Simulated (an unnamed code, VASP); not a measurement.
**One calculation of In3B2As, two programs**

Contents of INCAR:

```
PREC = Accurate
ENCUT = 600
EDIFF = 1E-6
ISMEAR = 0
SIGMA = 0.1
LREAL = False
LASPH = True
NELM = 60
ALGO = Normal
ISIF = 3
LWAVE = False
LCHARG = False
GGA = PE
IBRION = 2
NSW = 90
EDIFFG = -0.04
```

Contents of KPOINTS:

```
regular mesh
0
Gamma
  3 3 3
```

File POSCAR:

```
In3B2As
1.0
    3.2411722800      1.8712916900      3.7271181600
   -3.2411722800      1.8712916900      3.7271181600
    0.0000000000     -3.7425833800      3.7271181600
In B As
3 2 1
Direct
    0.5000000000      0.5000000000      0.0000000000
    0.0000000000      0.5000000000      0.5000000000
    0.5000000000      0.0000000000      0.5000000000
    0.3373006000      0.3373006000      0.3373006000
    0.6626994000      0.6626994000      0.6626994000
    0.5000000000      0.5000000000      0.5000000000
```

Input for the unnamed code:

```yaml
crystal:
  lattice:
    - [3.24117228, 1.87129169, 3.72711816]
    - [-3.24117228, 1.87129169, 3.72711816]
    - [0.0, -3.74258338, 3.72711816]
  atoms:
    - { symbol: In, position: [0.5, 0.5, 0.0] }
    - { symbol: In, position: [0.0, 0.5, 0.5] }
    - { symbol: In, position: [0.5, 0.0, 0.5] }
    - { symbol: B, position: [0.3373006, 0.3373006, 0.3373006] }
    - { symbol: B, position: [0.6626994, 0.6626994, 0.6626994] }
    - { symbol: As, position: [0.5, 0.5, 0.5] }
basis:
  ecutwfc: 420
kpoints:
  mp_grid: { grid: [3, 3, 3] }
hamiltonian:
  xc: pbe
scf:
  occupations: { method: gaussian, width: 0.1 }
  lower_state_search: "off"
output:
  forces: true
  stress: true
  eigenvalues: true
relax:
  adjacent_minimum: "off"
  f_tol: 0.04
  max_steps: 70
  cell: { stress_tol: 0.4 }
```

Alike in both runs: task relaxation of cell and atoms; functional PBE; k mesh 3 × 3 × 3; occupations gaussian, width 0.1 eV; no spin polarisation.

|  | VASP | unnamed code |
| --- | --- | --- |
| version | VASP 6.6.1 | unnamed code |
| potentials or method | VASP PAW PBE potentials, release 64 (In_d, B, As), cutoff 600 eV | scalar-relativistic, plane waves, PAW |
| valence electrons in the cell | 50 | 60 |

The unnamed code gave:

* gap on the k mesh at the Fermi level, each at its own relaxed structure (eV): 0.61
* relaxed volume (Å³/atom): 35.37
* relaxed cell length with the largest relative difference (Å): 6.137

**Question.** Which values does VASP return?

**Answer.** gap on the k mesh at the Fermi level, each at its own relaxed structure (eV): 0.63; relaxed volume (Å³/atom): 35.22; relaxed cell length with the largest relative difference (Å): 6.128.

VASP's potentials hold 50 valence electrons a cell and the unnamed code's 60, so a difference there can come from the potentials and not from the codes.

Noted on VASP's run: the volume moved by over 15 %.

Cost of the runs:

|  | unnamed code | VASP |
| --- | --- | --- |
| wall time | 29 s | not given |
| run on | 1 thread | 1 core |
| processor | Intel Xeon Platinum 8488C (Sapphire Rapids) | Intel Xeon Platinum 8259CL (Skylake/Cascade Lake) |
| launch command | `dft run input.yaml --threads 1 --pin off --max-ram 2560MiB --backend cpu --events-out ev --progress --plain --runs-dir out` | `mpirun -np 1 vasp_std > vasp.out` |

Each time is that of a single run on a shared host, so it is rough. The unnamed code's time covers its whole relaxation, of 10 steps. The unnamed code was a development build.
